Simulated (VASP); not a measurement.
# TiSn3O8 (Immm) in VASP: a series of runs, part 2 of 2

VASP 6.6.1. The steps go on from the part before.

## 3. Single point, PBE

Input file INCAR:

```
ALGO     = Normal         # electronic algorithm
EDIFF    = 1E-6           # SCF threshold, eV
ENCUT    = 520            # plane-wave cutoff, eV
GGA      = PE             # functional
ISIF     = 2              # what is computed and relaxed
ISMEAR   = 0              # smearing method
LASPH    = True           # aspherical terms in the spheres
LCHARG   = False          # write CHGCAR
LREAL    = False          # projectors in reciprocal space
LWAVE    = False          # write WAVECAR
NBANDS   = 63             # bands
NELM     = 60             # most SCF steps
PREC     = Accurate       # precision mode
SIGMA    = 0.02           # smearing width, eV
```

Input file KPOINTS:

```
k-points
0
Gamma
  6 6 6
```

Input file POSCAR:

```
TiSn3O8
1.0
   -3.1774331548      3.3783829540      3.3837134988
    3.1774331548     -3.3783829540      3.3837134988
    3.1774331548      3.3783829540     -3.3837134988
Ti Sn O
1 3 8
Direct
    0.5000000000      0.5000000000      0.0000000000
    0.0000000000      0.7488240809      0.7488240809
    0.0000000000      0.2511759191      0.2511759191
    0.5000000000      0.0000000000      0.5000000000
    0.6894507797      0.4516365238      0.7621857441
    0.6894507797      0.9272650357      0.2378142559
    0.7997297025      0.5000000000      0.2997297025
    0.8039904185      0.0000000000      0.8039904185
    0.3105492203      0.0727349643      0.7621857441
    0.3105492203      0.5483634762      0.2378142559
    0.2002702975      0.5000000000      0.7002702975
    0.1960095815      0.0000000000      0.1960095815
```

Potentials or basis: VASP PAW PBE potentials, release 64 (Ti_sv, Sn_d, O).

Started as:

```sh
> cat potpaw_PBE.64/Ti_sv/POTCAR potpaw_PBE.64/Sn_d/POTCAR potpaw_PBE.64/O/POTCAR > POTCAR
> mpirun -np 1 vasp_std > vasp.out
```

OUTCAR:

```text
EDIFF = 1E-6
   ENCUT = 520
   GGA = PE
   ISIF = 2
   ISMEAR = 0
   LASPH = True
   LREAL = False
   NELM = 60
   PREC = Accurate

 ion  position               nearest neighbor table
   1  0.500  0.500  0.000-   5 1.98  10 1.98   9 1.98   6 1.98   7 2.03  11 2.03   4 3.18   4 3.18

   2  0.000  0.749  0.749-   8 2.07  12 2.07  11 2.08   7 2.08   9 2.10   5 2.10   3 3.16   3 3.19
                             4 3.73   4 3.73   4 3.74   4 3.74
[... 1820 lines left out ...]
  external PRESSURE =       6.0665237 kB  Pullay stress =       0.0000000 kB

 VOLUME and BASIS-vectors are now :
 -----------------------------------------------------------------------------
  energy-cutoff  :      520.00
  volume of cell :      145.29
      direct lattice vectors                 reciprocal lattice vectors
    -3.177433155  3.378382954  3.383713499     0.000000000  0.147999800  0.147766648
     3.177433155 -3.378382954  3.383713499     0.157359723  0.000000000  0.147766648
     3.177433155  3.378382954 -3.383713499     0.157359723  0.147999800  0.000000000

 POSITION                                       TOTAL-FORCE (eV/Angst)
 -----------------------------------------------------------------------------------
      0.00000      0.00000      3.38371         0.000000     -0.000000      0.000000
      4.75868      0.00000      0.00000        -0.001131     -0.000000      0.000000
      1.59619      0.00000      0.00000         0.001131     -0.000000      0.000000
      0.00000      3.37838      0.00000         0.000000     -0.000000      0.000000
      1.66616      3.37838      1.28209         0.004136     -0.000000      0.014700
      1.51128     -0.00000      4.66581        -0.004136     -0.000000      0.014700
     -0.00000      2.02520      3.38371         0.000000     -0.023850     -0.000000
      0.00000      5.43238      0.00000         0.000000     -0.015657      0.000000
      1.66616      3.37838     -1.28209         0.004136     -0.000000     -0.014700
      1.51128     -0.00000      2.10162        -0.004136      0.000000     -0.014700
      3.17743      1.35318      0.00000         0.000000      0.023850      0.000000
      0.00000      1.32439      0.00000         0.000000      0.015657      0.000000
 -----------------------------------------------------------------------------------
    total drift:                                0.000000      0.000000     -0.000000

  FREE ENERGIE OF THE ION-ELECTRON SYSTEM (eV)
  ---------------------------------------------------
  free  energy   TOTEN  =       -82.5158150738 eV

  energy  without entropy=      -82.5158150738  energy(sigma->0) =      -82.51581507
```

OSZICAR:

```text
N       E                     dE             d eps       ncg     rms          rms(c)
DAV:   1     0.161150169094E+04    0.16115E+04   -0.48027E+04  6429   0.242E+03
DAV:   2     0.253812750727E+03   -0.13577E+04   -0.12831E+04  6060   0.756E+02
DAV:   3    -0.706826019598E+02   -0.32450E+03   -0.31454E+03  7174   0.277E+02
DAV:   4    -0.994562569786E+02   -0.28774E+02   -0.28525E+02  7752   0.911E+01
DAV:   5    -0.100655111459E+03   -0.11989E+01   -0.11973E+01  8754   0.167E+01    0.283E+01
DAV:   6    -0.822865734295E+02    0.18369E+02   -0.70573E+01  8386   0.815E+01    0.947E+00
DAV:   7    -0.827567113350E+02   -0.47014E+00   -0.11116E+01  6894   0.197E+01    0.748E+00
DAV:   8    -0.825334768658E+02    0.22323E+00   -0.64927E-01  6791   0.643E+00    0.412E+00
DAV:   9    -0.825368539761E+02   -0.33771E-02   -0.45214E-01  8004   0.390E+00    0.136E+00
DAV:  10    -0.825159271703E+02    0.20927E-01   -0.78706E-02  7627   0.231E+00    0.470E-01
DAV:  11    -0.825159856334E+02   -0.58463E-04   -0.20444E-02  8408   0.893E-01    0.203E-01
DAV:  12    -0.825158329241E+02    0.15271E-03   -0.38757E-03  7909   0.483E-01    0.922E-02
DAV:  13    -0.825158184375E+02    0.14487E-04   -0.50632E-04  7731   0.179E-01    0.510E-02
DAV:  14    -0.825158120429E+02    0.63947E-05   -0.21737E-04  8624   0.926E-02    0.207E-02
DAV:  15    -0.825158175285E+02   -0.54857E-05   -0.47471E-05  8559   0.575E-02    0.143E-02
DAV:  16    -0.825158150726E+02    0.24560E-05   -0.10897E-05  6583   0.299E-02    0.299E-03
DAV:  17    -0.825158150738E+02   -0.12842E-08   -0.11976E-06  4724   0.740E-03
   1 F= -.82515815E+02 E0= -.82515815E+02  d E =-.773258E-57
```

Wall time 11 min (1 thread of Intel Xeon 8481C, shared host); peak memory 0.54 GiB.

Results:

* Free energy: -82.5158 eV
* Pressure: 0.6 GPa
* Largest force: 0.024 eV/Å
* Band gap on the k mesh: 1.71 eV

Forces on the atoms (eV/Å):
```
Ti   0.000  0.000  0.000
Sn  -0.001  0.000  0.000
Sn   0.001  0.000  0.000
Sn   0.000  0.000  0.000
O    0.004  0.000  0.015
O   -0.004  0.000  0.015
O    0.000 -0.024  0.000
O    0.000 -0.016  0.000
O    0.004  0.000 -0.015
O   -0.004  0.000 -0.015
O    0.000  0.024  0.000
O    0.000  0.016  0.000
```

Stress tensor (GPa, compression positive):
```
0.80 0.00 0.00
0.00 0.52 0.00
0.00 0.00 0.51
```

Caveat: spin-orbit coupling is left out, which moves the levels of the heavy elements. A k mesh can miss the band edges.

## 4. Single point, PBE, collinear spin

Input file INCAR:

```
PREC     = Accurate       # precision mode
ENCUT    = 520            # plane-wave cutoff, eV
EDIFF    = 1E-6           # SCF threshold, eV
ISMEAR   = 0              # smearing method
SIGMA    = 0.1            # smearing width, eV
LREAL    = False          # projectors in reciprocal space
LASPH    = True           # aspherical terms in the spheres
NELM     = 150            # most SCF steps
ALGO     = Normal         # electronic algorithm
ISIF     = 2              # what is computed and relaxed
LWAVE    = False          # write WAVECAR
LCHARG   = False          # write CHGCAR
ISPIN    = 2              # spin polarisation
MAGMOM   = 1 0 0 0 0 0 0 0 0 0 0 0 # initial moments
LORBIT   = 11             # projections on sites
LMAXMIX  = 4              # l up to which the mixer works
GGA      = PE             # functional
NBANDS   = 67             # bands
```

Input file KPOINTS:

```
Automatic mesh
0
Gamma
  4 4 4
```

Input file POSCAR:

```
TiSn3O8
1.0
   -3.1765610926      3.3840221798      3.3783566651
    3.1765610926     -3.3840221798      3.3783566651
    3.1765610926      3.3840221798     -3.3783566651
Ti Sn O
1 3 8
Direct
    0.5000000000      0.0000000000      0.5000000000
    0.0000000000      0.7487755506      0.7487755506
    0.0000000000      0.2512244494      0.2512244494
    0.5000000000      0.5000000000      0.0000000000
    0.6894888166      0.7620858864      0.4515747030
    0.6894888166      0.2379141136      0.9274029302
    0.2003398265      0.7003398265      0.5000000000
    0.1960215032      0.1960215032      0.0000000000
    0.3105111834      0.7620858864      0.0725970698
    0.3105111834      0.2379141136      0.5484252970
    0.7996601735      0.2996601735      0.5000000000
    0.8039784968      0.8039784968      0.0000000000
```

Started as:

```sh
> cat potpaw_PBE.64/Ti_sv/POTCAR potpaw_PBE.64/Sn_d/POTCAR potpaw_PBE.64/O/POTCAR > POTCAR
> mpirun -np 1 vasp_std > vasp.out
```

Run time: 13 min. Hardware: 1 thread of Oxide Virtual Turin-like, shared host; peak memory 0.52 GiB.

The run converged. Its results:

- Free energy: -82.5148 eV
- Pressure: 0.6 GPa
- Largest force: 0.021 eV/Å
- Band gap on the k mesh: 1.71 eV
- Net moment: 0.00 μB per cell
- Valence electrons inside the program's atomic spheres: Ti 10.10; Sn 12.27, 12.25 (each value once); O 5.04, 5.06 (each value once)

Forces in eV/Å, atoms in the order of the input:
```
Ti   0.000  0.000  0.000
Sn   0.011  0.000  0.000
Sn  -0.011  0.000  0.000
Sn   0.000  0.000  0.000
O    0.014  0.011  0.000
O   -0.014  0.011  0.000
O    0.000  0.000  0.021
O    0.000  0.000  0.011
O    0.014 -0.011  0.000
O   -0.014 -0.011  0.000
O    0.000  0.000 -0.021
O    0.000  0.000 -0.011
```

Stress tensor (GPa, compression positive):
```
0.88 0.00 0.00
0.00 0.51 0.00
0.00 0.00 0.56
```

Levels at points of the mesh, in eV from the valence-band top:
Spin up:
| k point | band 47 | band 48 | band 49 | band 50 | band 51 | band 52 | band 53 | band 54 | band 55 | band 56 |
| --- | --- | --- | --- | --- | --- | --- | --- | --- | --- | --- |
| (0.00, 0.00, 0.00) | -0.83 | -0.76 | -0.67 | -0.66 | 0.00 | 1.71 | 2.22 | 2.87 | 2.89 | 4.73 |
| (0.50, 0.00, 0.00) | -1.05 | -1.00 | -0.81 | -0.70 | -0.59 | 2.29 | 2.81 | 2.87 | 4.24 | 4.87 |
| (0.00, 0.50, 0.00) | -1.08 | -1.04 | -0.80 | -0.64 | -0.49 | 2.29 | 2.85 | 2.88 | 4.46 | 4.72 |
| (0.50, 0.50, 0.00) | -1.01 | -0.81 | -0.72 | -0.48 | -0.48 | 2.61 | 2.81 | 3.15 | 3.57 | 4.12 |
| (0.50, 0.50, 0.50) | -1.52 | -1.24 | -1.21 | -1.16 | -0.83 | 1.82 | 3.11 | 3.17 | 3.18 | 5.32 |
Spin down:
| k point | band 49 | band 50 | band 51 | band 52 | band 53 | band 54 |
| --- | --- | --- | --- | --- | --- | --- |
| (0.00, 0.00, 0.00) | -0.67 | -0.66 | 0.00 | 1.71 | 2.22 | 2.87 |
| (0.50, 0.00, 0.00) | -0.81 | -0.70 | -0.59 | 2.29 | 2.81 | 2.87 |
| (0.00, 0.50, 0.00) | -0.80 | -0.64 | -0.49 | 2.29 | 2.85 | 2.88 |
| (0.50, 0.50, 0.00) | -0.72 | -0.48 | -0.48 | 2.61 | 2.81 | 3.15 |
| (0.50, 0.50, 0.50) | -1.21 | -1.16 | -0.83 | 1.82 | 3.11 | 3.17 |

Caveat: spin-orbit coupling is left out, which moves the levels of the heavy elements. A k mesh can miss the band edges.

## 5. Summary

| spin | cell | k mesh | cutoff (eV) | smearing | gap on the mesh (eV) | pressure (GPa) | largest force (eV/Å) |
| --- | --- | --- | --- | --- | --- | --- | --- |
| off | a = 5.741 Å, angles 112.8, 107.9, 107.8°, 12 atoms, atomic positions A | 6 × 6 × 6 | 600 | gaussian 0.01 eV | 1.71 | 0.4 | 0.02 |
| off | a = 5.741 Å, angles 112.8, 107.9, 107.8°, 12 atoms, atomic positions A | 6 × 6 × 6 | 520 | gaussian 0.02 eV | 1.71 | 0.6 | 0.02 |
| collinear | a = 5.741 Å, angles 112.8, 107.8, 107.9°, 12 atoms, atomic positions B | 4 × 4 × 4 | 520 | gaussian 0.1 eV | 1.71 | 0.6 | 0.02 |

Alike in all rows: task single point; level PBE; potentials or basis VASP PAW PBE potentials, release 64 (Ti_sv, Sn_d, O).

Caveats: spin-orbit coupling is left out, which moves the levels of the heavy elements.

Absolute energies hang on the potentials; compare differences alone.
